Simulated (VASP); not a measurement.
A run of VASP 6.6.1:

Contents of INCAR:

```
SYSTEM = GaSb
PREC = Accurate ; ENCUT = 400
EDIFF = 1E-6 ; ISMEAR = 0
SIGMA = 0.01 ; LREAL = .False.
LASPH = .True. ; NELM = 120
ALGO = Normal ; ISIF = 2
LWAVE = .False. ; LCHARG = .False.
LDIPOL = .True. ; IDIPOL = 3
DIPOL = 0.5 0.5 0.500 ; GGA = PE
IVDW = 12 ; NBANDS = 16
GGA_COMPAT = .False. ; NELMDL = -8
```

KPOINTS

```
regular mesh
0
Gamma
  9 9 1
  0 0 0
```

Contents of POSCAR:

```
GaSb
1.0
    4.2740000000      0.0000000000      0.0000000000
   -2.1370000000      3.7013925758      0.0000000000
    0.0000000000      0.0000000000     28.0000000000
Ga Sb
1 1
Direct
    0.3333333333      0.6666666667      0.5000000000
    0.6666666667      0.3333333333      0.5000000000
```

Potentials or basis: VASP PAW PBE potentials, release 64 (Ga_d, Sb).

The run is started by

```bash
$ cat potpaw_PBE.64/Ga_d/POTCAR potpaw_PBE.64/Sb/POTCAR > POTCAR
$ mpirun -np 1 vasp_std > vasp.out
```

Hardware: 1 thread of Intel Xeon 8259CL, with other jobs on the host.

Q: Estimate the wall time of this run.

A: Run time: 2.6 min on 1 thread of Intel Xeon 8259CL, with other jobs on the host, peak memory 0.38 GiB. Counts: scf iterations 24, k points 12.
